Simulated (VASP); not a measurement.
A run of VASP 6.6.1 is set up as follows.

Contents of INCAR:

```
ALGO = Normal
EDIFF = 1E-6
ENCUT = 500
GGA = PE
GGA_COMPAT = False
ISIF = 2
ISMEAR = 0
LASPH = True
LCHARG = True
LELF = True
LREAL = False
LVHAR = True
LWAVE = False
NBANDS = 46
NELM = 120
PREC = Accurate
SIGMA = 0.2
```

Contents of KPOINTS:

```
k-points
0
Gamma
  3 3 3
```

Contents of POSCAR:

```
SiSn5
1.0
    0.0000000000      4.3844326771      4.3844326771
    4.3844326771      0.0000000000      4.3844326771
    4.3844326771      4.3844326771      0.0000000000
Si Sn
1 5
Direct
    0.2500000000      0.2500000000      0.2500000000
    0.6245517663      0.6245517663      0.6245517663
    0.6245517663      0.6245517663      0.1263447010
    0.6245517663      0.1263447010      0.6245517663
    0.1263447010      0.6245517663      0.6245517663
    0.0000000000      0.0000000000      0.0000000000
```

Potentials or basis: VASP PAW PBE potentials, release 64 (Si, Sn_d).

Command:

```bash
$ cat potpaw_PBE.64/Si/POTCAR potpaw_PBE.64/Sn_d/POTCAR > POTCAR
$ mpirun -np 1 vasp_std > vasp.out
```

**Question.** What does it give for the largest force?

**Answer.** 0.044 eV/Å.

**Question.** Predict the pressure.

**Answer.** -0.2 GPa.

**Question.** What does it give for the band gap on the k mesh?

**Answer.** Zero (bands 37 and 38 overlap by 0.86 eV).

Forces in eV/Å, atoms in the order of the input:
```
Si   0.000  0.000  0.000
Sn   0.025  0.025  0.025
Sn  -0.025 -0.025  0.025
Sn  -0.025  0.025 -0.025
Sn   0.025 -0.025 -0.025
Sn   0.000  0.000  0.000
```

Caveat: the k points lie up to 0.41 Å⁻¹ apart, too coarse for converged energies and pressures of a metal; spin-orbit coupling is left out, which moves the levels of the heavy elements.

The PBE single point behind this (6 atoms in its input) took 37 s on one MPI rank of Intel Xeon (Emerald Rapids). The host was shared, so the time is rough.
